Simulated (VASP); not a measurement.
A run of VASP 6.6.1 is set up as follows.

Contents of INCAR:

```
PREC     = Accurate       # precision mode
ENCUT    = 500            # plane-wave cutoff, eV
EDIFF    = 1E-6           # SCF threshold, eV
ISMEAR   = -1             # smearing method
SIGMA    = 0.035          # smearing width, eV
LREAL    = F              # projectors in reciprocal space
LASPH    = T              # aspherical terms in the spheres
NELM     = 120            # most SCF steps
ALGO     = Normal         # electronic algorithm
ISIF     = 2              # what is computed and relaxed
LWAVE    = F              # write WAVECAR
LCHARG   = T              # write CHGCAR
GGA      = RP             # functional
LELF     = T              # ELF
LVHAR    = T            
NBANDS   = 30             # bands
GGA_COMPAT= F
```

KPOINTS

```
regular mesh
0
Gamma
  3 3 3
```

Contents of POSCAR:

```
Na3Cd2
1.0
    8.2434680000      0.0000000000      0.0000000000
    0.0000000000      6.8380930000      0.0000000000
    0.0000000000      0.0000000000      5.5585730000
Na Cd
3 2
Direct
    0.5000000000      0.0000000000      0.0000000000
    0.0000000000      0.0000000000      0.5000000000
    0.0000000000      0.0000000000      0.0000000000
    0.5000000000      0.5000000000      0.5000000000
    0.5000000000      0.0000000000      0.5000000000
```

Potentials or basis: VASP PAW PBE potentials, release 64 (Na_pv, Cd).

Run with:

```bash
$ cat potpaw_PBE.64/Na_pv/POTCAR potpaw_PBE.64/Cd/POTCAR > POTCAR
$ mpirun -np 1 vasp_std > vasp.out
```

**Question.** What does it give for the pressure?

**Answer.** 0.8 GPa.

**Question.** Predict the band gap on the k mesh.

**Answer.** Zero (an odd number of electrons rules out a gap without spin polarisation).

Stress tensor (GPa, compression positive):
```
-1.41  0.00  0.00
 0.00 -0.20  0.00
 0.00  0.00  3.87
```

Caveat: the k points lie up to 0.38 Å⁻¹ apart, too coarse for converged energies and pressures of a metal; the PAW data sets were made with another functional, which shifts forces and pressure a little.

The RPBE single point behind this (5 atoms in its input) needed 74 s on one MPI rank of Intel Xeon (Emerald Rapids). The host was shared with other jobs.
